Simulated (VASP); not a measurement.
# InAsH2 in VASP: further runs, part 2 of 2

VASP 6.6.1. The steps go on from the part before.

### 5 Single point, PBE+D3(BJ)

Input file INCAR:

```
  ALGO = Normal
  DIPOL = 0.5 0.5 0.287
  EDIFF = 1E-6
  ENCUT = 400
  GGA = PE
  GGA_COMPAT = False
  IDIPOL = 3
  ISIF = 2
  ISMEAR = 0
  IVDW = 12
  LASPH = True
  LCHARG = False
  LDIPOL = True
  LREAL = False
  LWAVE = False
  NBANDS = 18
  NELM = 120
  NELMDL = -8
  PREC = Accurate
  SIGMA = 0.05
```

Input file KPOINTS:

```
k-points
0
Gamma
  6 6 1
```

Input file POSCAR:

```
InAsH2
1.0
    4.3353547912      0.0000000000      0.0000000000
   -2.1676773956      3.7545273836      0.0000000000
    0.0000000000      0.0000000000     18.6695326066
In As H
1 1 2
Direct
    0.3333333333      0.6666666667      0.2501151317
    0.6666666667      0.3333333333      0.2142528195
   -0.1332070910      0.0000000000      0.3427794761
    0.1332070910      0.0000000000      0.3427794761
```

Potentials or basis: VASP PAW PBE potentials, release 64 (In_d, As, H).

Launch:

```sh
cat potpaw_PBE.64/In_d/POTCAR potpaw_PBE.64/As/POTCAR potpaw_PBE.64/H/POTCAR > POTCAR
mpirun -np 1 vasp_std > vasp.out
```

OUTCAR:

```text
EDIFF = 1E-6
   ENCUT = 400
   GGA = PE
   ISIF = 2
   ISMEAR = 0
   IVDW = 12
   LASPH = True
   LREAL = False
   NELM = 120
   NELMDL = -8
   PREC = Accurate
 IVDW          = 12

 ion  position               nearest neighbor table
   1  0.333  0.667  0.250-   2 2.59   2 2.59   2 2.59
   2  0.667  0.333  0.214-   1 2.59   1 2.59   1 2.59
   3  0.867  0.000  0.343-
   4  0.133  0.000  0.343-

  LATTYP: Found a hexagonal cell.
 ALAT       =     4.3353547912
 C/A-ratio  =     4.3063448105

  Lattice vectors:

 A1 = (   4.3353547912,   0.0000000000,   0.0000000000)
 A2 = (  -2.1676773956,   3.7545273836,   0.0000000000)
 A3 = (   0.0000000000,   0.0000000000,  18.6695326066)

Analysis of symmetry for initial positions (statically):
=====================================================================
 Subroutine PRICEL returns:
 Original cell was already a primitive cell.

 Routine SETGRP: Setting up the symmetry group for a
 hexagonal supercell.

 Subroutine GETGRP returns: Found  2 space group operations
 (whereof  2 operations were pure point group operations)
 out of a pool of 24 trial point group operations.

The static configuration has the point symmetry C_1h.

Analysis of symmetry for dynamics (positions and initial velocities):
=====================================================================
 Subroutine PRICEL returns:
 Original cell was already a primitive cell.

 Routine SETGRP: Setting up the symmetry group for a
 hexagonal supercell.

 Subroutine GETGRP returns: Found  2 space group operations
 (whereof  2 operations were pure point group operations)
 out of a pool of 24 trial point group operations.

The dynamic configuration has the point symmetry C_1h.

 Subroutine INISYM returns: Found  2 space group operations
 (whereof  2 operations are pure point group operations),
 and found     1 'primitive' translations

----------------------------------------------------------------------------------------

                                     Primitive cell

  volume of cell :     303.8879

  direct lattice vectors                    reciprocal lattice vectors
     4.335354791  0.000000000  0.000000000     0.230661629  0.133172554  0.000000000
    -2.167677396  3.754527384  0.000000000     0.000000000  0.266345108  0.000000000
     0.000000000  0.000000000 18.669532607     0.000000000  0.000000000  0.053563205

  length of vectors
     4.335354791  4.335354791 18.669532607     0.266345108  0.266345108  0.053563205

  position of ions in fractional coordinates (direct lattice)
     0.333333333  0.666666667  0.250115132
     0.666666667  0.333333333  0.214252819
     0.866792909  0.000000000  0.342779476
     0.133207091  0.000000000  0.342779476

  ion indices of the primitive-cell ions
   primitive index   ion index
                 1           1
                 2           2
                 3           3
                 4           4

----------------------------------------------------------------------------------------
[... 33 lines left out ...]
  0.000000  0.500000  0.000000      1.000000
  0.166667  0.166667  0.000000      4.000000
 -0.333333  0.166667  0.000000      2.000000
  0.333333  0.166667  0.000000      4.000000
 -0.166667  0.500000  0.000000      4.000000
  0.500000  0.333333  0.000000      4.000000
  0.333333  0.333333  0.000000      2.000000
   k-points           NKPTS =     13   k-points in BZ     NKDIM =     13   number of bands    NBANDS=     18
   number of dos      NEDOS =    301   number of ions     NIONS =      4
   total plane-waves  NPLWV =  98784
   dimension x,y,z NGX =    28 NGY =   28 NGZ =  126
   dimension x,y,z NGXF=    56 NGYF=   56 NGZF=  252
   ions per type =               1   1   2
   NGX,Y,Z   is equivalent  to a cutoff of  10.74, 10.74, 11.22 a.u.
   NGXF,Y,Z  is equivalent  to a cutoff of  21.47, 21.47, 22.44 a.u.
 SYSTEM =  unknown system
   PREC   = accura    normal or accurate (medium, high low for compatibility)
   ISTART =      0    job   : 0-new  1-cont  2-samecut
   ICHARG =      2    charge: 1-file 2-atom 10-const
   ISPIN  =      1    spin polarized calculation?
   LNONCOLLINEAR =      F non collinear calculations
   LSORBIT =      F    spin-orbit coupling
   LASPH  =      T    aspherical Exc in radial PAW
   ENCUT  =  400.0 eV  29.40 Ry    5.42 a.u.   7.07  7.07 30.45*2*pi/ulx,y,z
   NELM   =    120;   NELMIN=  2; NELMDL= -8     # of ELM steps
   EDIFF  = 0.1E-05   stopping-criterion for ELM
   LREAL  =      F    real-space projection
   EDIFFG = 0.1E-04   stopping-criterion for IOM
   NSW    =      0    number of steps for IOM
   IBRION =     -1    ionic relax: 0-MD 1-quasi-New 2-CG
   NFREE  =      0    steps in history (QN), initial steepest desc. (CG)
   ISIF   =      2    stress and relaxation
   ISYM   =      2    0-nonsym 1-usesym 2-fastsym
   POTIM  = 0.5000    time-step for ionic-motion
   TEBEG  =    0.0;   TEEND  =   0.0 temperature during run
   PSTRESS=    0.0 pullay stress
   NELECT =      20.0000    total number of electrons
   NUPDOWN=      -1.0000    fix difference up-down
   EMIN   =  10.00;   EMAX   =-10.00  energy-range for DOS
   EFERMI =   0.00;   METHOD = LEGACY
   ISMEAR =     0;   SIGMA  =   0.05  broadening in eV -4-tet -1-fermi 0-gaus
   EFERMI_NEDOS =   21; number of points for ismear=-14 and -15
   IALGO  =     38    algorithm
   IMIX   =      4    mixing-type and parameters
     AMIX     =   0.40;   BMIX     =  1.00
     AMIX_MAG =   1.60;   BMIX_MAG =  1.00
  volume/ion in A,a.u.               =      75.97       512.68
  Fermi-wavevector in a.u.,A,eV,Ry     =   0.660968  1.249048  5.944094  0.436879
  Thomas-Fermi vector in A             =   1.733581
   LORBIT       =      0    0 simple, 1 ext, 2 COOP (PROOUT), +10 PAW based schemes
   GGA     = PE    functional components
   LHFCALC =     F    Hartree Fock is set to
   AEXX    =    0.0000 exact exchange contribution
   IVDW    =    12    specifies the selected vdW correction
   LEPSILON=     F    determine dielectric tensor
   LRPA    =     F    only Hartree local field effects (RPA)
 non-spin polarized calculation
 Gauss-broadening in eV      SIGMA  =   0.05
  energy-cutoff  :      400.00
  volume of cell :      303.89
 maximum number of plane-waves:      5540
   NGX = 15   NGY = 15   NGZ = 61

 dipolmoment           0.000000      0.000000      0.000018 electrons x Angstroem

 number of electron      19.9999996 magnetization

 dipolmoment           0.000000      0.000000     -0.036872 electrons x Angstroem

 Free energy of the ion-electron system (eV)
  ---------------------------------------------------
  ext. energy  EPLUGINS =         0.00000000
  ---------------------------------------------------
  free energy    TOTEN  =       -12.26985232 eV

  energy without entropy =      -12.26985232  energy(sigma->0) =      -12.26985232

 E-fermi :  -3.2398     XC(G=0):  -2.6600

 val. band max:       -3.4549848238   @ k =   0.0000   0.0000   0.0000
 cond. band min:      -2.5649905909   @ k =   0.0000   0.0000   0.0000
 fundamental gap:      0.8899942330
 Fermi energy:        -3.2398411068

 k-point     1 :       0.0000    0.0000    0.0000
  band No.  band energies     occupation
      1     -17.5064      2.00000
      2     -17.3993      2.00000
      3     -17.3990      2.00000
      4     -17.3145      2.00000
      5     -17.3109      2.00000
      6     -13.8997      2.00000
[... 250 lines left out ...]
      5     -17.2818      2.00000
      6     -12.6030      2.00000
[... 10 lines left out ...]
     17       4.0839      0.00000
     18       4.9306      0.00000

------------------------ aborting loop because EDIFF is reached ----------------------------------------

 vacuum level on the upper side and lower side of the slab       (xc-potential included)        -0.290         0.119

 Edisp (eV)   -0.43380

 E8    (eV) :    -0.1868

  FORCE on cell =-STRESS in cart. coord.  units (eV):
  Direction    XX          YY          ZZ          XY          YZ          ZX
  --------------------------------------------------------------------------------------
  -------------------------------------------------------------------------------------
  Total      -4.63381     0.27502     0.20654     0.00000     0.23758     0.00000
  in kB     -24.43068     1.44998     1.08892     0.00000     1.25258     0.00000
  external pressure =       -7.30 kB  Pullay stress =        0.00 kB

 VOLUME and BASIS-vectors are now :
 -----------------------------------------------------------------------------
  energy-cutoff  :      400.00
  volume of cell :      303.89
      direct lattice vectors                 reciprocal lattice vectors
     4.335354791  0.000000000  0.000000000     0.230661629  0.133172554  0.000000000
    -2.167677396  3.754527384  0.000000000     0.000000000  0.266345108  0.000000000
     0.000000000  0.000000000 18.669532607     0.000000000  0.000000000  0.053563205

 POSITION                                       TOTAL-FORCE (eV/Angst)
 -----------------------------------------------------------------------------------
     -0.00000      2.50302      4.66953         0.000000      0.032393      0.027407
      2.16768      1.25151      4.00000         0.000000     -0.122096     -0.151208
      3.75785      0.00000      6.39953         3.909815      0.044851      0.061900
      0.57750      0.00000      6.39953        -3.909815      0.044851      0.061900
 -----------------------------------------------------------------------------------
    total drift:                               -0.000000     -0.000000      0.000078

  FREE ENERGIE OF THE ION-ELECTRON SYSTEM (eV)
  ---------------------------------------------------
  free  energy   TOTEN  =       -12.7036529544 eV

  energy  without entropy=      -12.7036529544  energy(sigma->0) =      -12.70365295

 vacuum level on the upper side and lower side of the slab         1.584         1.995
```

stdout:

```text
POSCAR found type information on POSCAR InAsH
 POSCAR found :  3 types and       4 ions
 scaLAPACK will be used
 LDA part: xc-table for (Slater+PW92), standard interpolation
 POSCAR, INCAR and KPOINTS ok, starting setup
 FFT: planning ... GRIDC
 FFT: planning ... GRID_SOFT
 FFT: planning ... GRID
 WAVECAR not read
 entering main loop
```

Run time: 2.5 min. Hardware: 1 thread of Intel Xeon 8481C, shared host; peak memory 0.34 GiB.

Results:

| Item | Value |
| --- | --- |
| Free energy | -12.7037 eV |
| Largest force | 3.911 eV/Å |
| Band gap on the k mesh | 0.89 eV |
| Dispersion energy per atom | -0.108 eV |

Forces in eV/Å, atoms in the order of the input:
```
In   0.000  0.032  0.027
As   0.000 -0.122 -0.151
H    3.910  0.045  0.062
H   -3.910  0.045  0.062
```

Caveat: spin-orbit coupling is left out, which moves the levels of the heavy elements.

### 6 Single point, PBE+D3(BJ)

Input file INCAR:

```
SYSTEM = InAsH2
PREC = Accurate ; ENCUT = 400
EDIFF = 1E-6 ; ISMEAR = 0
SIGMA = 0.05 ; LREAL = .FALSE.
LASPH = .TRUE. ; NELM = 120
ALGO = Normal ; ISIF = 2
LWAVE = .FALSE. ; LCHARG = .FALSE.
LDIPOL = .TRUE. ; IDIPOL = 3
DIPOL = 0.5 0.5 0.287 ; GGA = PE
IVDW = 12 ; NBANDS = 18
GGA_COMPAT = .FALSE. ; NELMDL = -8
```

Input file KPOINTS:

```
regular mesh
0
G
  6 6 1
  0 0 0
```

POSCAR: that of step 5 with these lines changed.

```diff
@@ -10,3 +10,3 @@
     0.6666666667      0.3333333333      0.2142528195
-   -0.1332070910      0.0000000000      0.3427794761
-    0.1332070910      0.0000000000      0.3427794761
+   -0.1672296813      0.0000000000      0.3427794761
+    0.1672296813      0.0000000000      0.3427794761
```

Potentials or basis: VASP PAW PBE potentials, release 64 (In_d, As, H).

Launch:

```sh
cat potpaw_PBE.64/In_d/POTCAR potpaw_PBE.64/As/POTCAR potpaw_PBE.64/H/POTCAR > POTCAR
mpirun -np 1 vasp_std > vasp.out
```

It took 88 s on 1 thread of Intel Xeon 8481C, shared host; peak memory 0.33 GiB.

The run converged. Its results:

| Item | Value |
| --- | --- |
| Free energy | -11.6666 eV |
| Largest force | 2.997 eV/Å |
| Band gap on the k mesh | 0.83 eV (least direct gap 0.90 eV) |
| Dispersion energy per atom | -0.108 eV |

Forces on the atoms (eV/Å):
```
In   0.000  0.148  0.387
As   0.000 -0.166 -0.199
H    2.995  0.009 -0.094
H   -2.995  0.009 -0.094
```

Levels at points of the mesh, in eV from the valence-band top:
```csv
k point,band 6,band 7,band 8,band 9,band 10,band 11,band 12,band 13,band 14,band 15
"(0.00, 0.00, 0.00)",-10.46,-4.38,-0.46,-0.02,0.00,0.90,2.59,4.89,5.00,5.24
"(0.50, 0.00, 0.00)",-9.38,-5.21,-2.76,-1.41,-0.88,1.21,2.84,4.23,6.71,7.05
"(0.00, 0.50, 0.00)",-9.37,-5.34,-2.85,-1.40,-0.44,1.80,2.88,3.56,6.07,7.08
```

Caveat: spin-orbit coupling is left out, which moves the levels of the heavy elements.

### 7 Overview

```tsv
cell	gap on the mesh (eV)	largest force (eV/Å)
as given, atomic positions A	0.85	3.17
as given, atomic positions B	0.46	2.26
as given, atomic positions C	0.93	3.32
as given, atomic positions D	0.89	3.91
as given, atomic positions E	0.83	3.00
```

Alike in all rows: task single point; level PBE+D3(BJ); potentials or basis VASP PAW PBE potentials, release 64 (In_d, As, H); no spin polarisation; k mesh 6 × 6 × 1; cutoff (eV) 400; smearing gaussian 0.05 eV.

Caveats: spin-orbit coupling is left out, which moves the levels of the heavy elements.

Absolute energies hang on the potentials; compare differences alone.
